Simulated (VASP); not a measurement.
Crystal: MnCo2N2.

```
Mn Co N
1.0
     2.87792    0.00000    0.00000
    -1.43896    2.49235    0.00000
     0.00000    0.00000    6.45261
Mn Co N
1 2 2
Direct
  0.00000 0.00000 0.50000
  0.66667 0.33333 0.16436
  0.33333 0.66667 0.83564
  0.66667 0.33333 0.69536
  0.33333 0.66667 0.30464
```

- Program: VASP 6.6.1
- Task: relaxation of cell and atoms
- Functional: PBE
- Potentials or basis: VASP PAW PBE potentials, release 64 (Mn_pv, Co, N)
- Cutoff: 600 eV
- k mesh: 12 × 12 × 6
- Occupations: gaussian, width 0.1 eV
- Spin: no spin polarisation

At the start: pressure -11.5 GPa; volume 9.26 Å³/atom.

**Question.** Where does the relaxation end?

**Answer.** Over 17 steps the energy falls by 20.6 meV/atom and the volume is 8.77 Å³/atom (-5.3 %); space group P-3m1 (No. 164, to 0.1 Å) before and after.

The path:
| step | energy change (eV) | largest force (eV/Å) | pressure (GPa) | volume (Å³) |
| --- | --- | --- | --- | --- |
| 1 | 0.0000 | 0.3504 | -11.46 | 46.28 |
| 2 | 0.0334 | 1.0238 | 17.22 | 41.99 |
| 3 | -0.0799 | 0.4010 | 0.22 | 44.25 |
| 4 | -0.0962 | 0.1140 | 0.09 | 44.03 |
| 5 | -0.0972 | 0.0333 | 0.10 | 43.96 |
| 6 | -0.0984 | 0.0277 | -0.17 | 43.98 |
| 7 | -0.1007 | 0.0487 | -1.04 | 44.05 |
| 8 | -0.0984 | 0.1827 | -2.69 | 44.18 |
| 9 | -0.1010 | 0.0815 | -1.45 | 44.08 |
| 10 | -0.1015 | 0.0733 | -1.24 | 44.05 |
| 11 | -0.1025 | 0.0474 | -0.57 | 43.93 |
| 12 | -0.1023 | 0.0400 | 0.75 | 43.71 |
| 13 | -0.1028 | 0.0247 | -0.01 | 43.84 |
| 14 | -0.1028 | 0.0238 | 0.03 | 43.83 |
| 15 | -0.1028 | 0.0216 | -0.01 | 43.83 |
| 16 | -0.1028 | 0.0148 | 0.02 | 43.84 |
| 17 | -0.1029 | 0.0034 | 0.04 | 43.85 |

Final structure:
```
CELL_PARAMETERS angstrom
2.79344 0.00000 0.00000
-1.39672 2.41919 0.00000
0.00000 0.00000 6.48892
ATOMIC_POSITIONS crystal
Mn 0.00000 0.00000 0.50000
Co 0.66667 0.33333 0.15946
Co 0.33333 0.66667 0.84054
N 0.66667 0.33333 0.69089
N 0.33333 0.66667 0.30911
```

Caveat: the run has no spin polarisation.

The PBE cell relaxation behind this (5 atoms in its input) took 12 min of wall time on one MPI rank of Intel Xeon 6975P-C (Granite Rapids). The command was `mpirun -np 1 vasp_std > vasp.out`. The host was shared, so the time is rough.
